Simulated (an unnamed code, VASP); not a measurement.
# Two plane-wave programs on Ni

```
Ni
1.0
     0.00000    1.70083    1.70083
     1.70083    0.00000    1.70083
     1.70083    1.70083    0.00000
Ni
1
Direct
  0.00000 0.00000 0.00000
```

Alike in both runs: task single point; functional LDA; k mesh 22 × 22 × 22; occupations gaussian, width 0.05 eV; collinear spin.

|  | VASP | unnamed code |
| --- | --- | --- |
| version | VASP 6.6.1 | unnamed code |
| potentials or method | VASP PAW LDA potentials, release 64 (Ni_sv_GW) | scalar-relativistic, plane waves, PAW |
| plane-wave cutoff (eV) | 690 | 420 |
| valence electrons in the cell | 18 | 18 |

```csv
,VASP,unnamed code,unnamed code less VASP
gap on the k mesh at the Fermi level (eV),none,none,-
pressure (GPa),4.5,5.3,+0.83
net moment per atom (μB),0.58,0.62,+0.045
size of the moment on the site where the two differ most (μB),0.60,0.65,+0.047
```

LDA's correlation is that of Perdew and Zunger in VASP and of Perdew and Wang (1992) in the unnamed code. Site moments also hang on the region over which each program counts them. A gap of «none» marks a metal or a gap that the smearing closes.

Time and hardware:

- unnamed code: 5.7 s of wall time on 1 thread of an Intel Xeon 6975P-C (Granite Rapids), started by `dft run input.yaml --threads 1 --pin off --max-ram 2560MiB --backend cpu --events-out ev --progress --plain --runs-dir out`.

Each run was timed once on a host shared with other jobs, which can slow it. A time includes anything else that the run computed. The unnamed code was a development build.
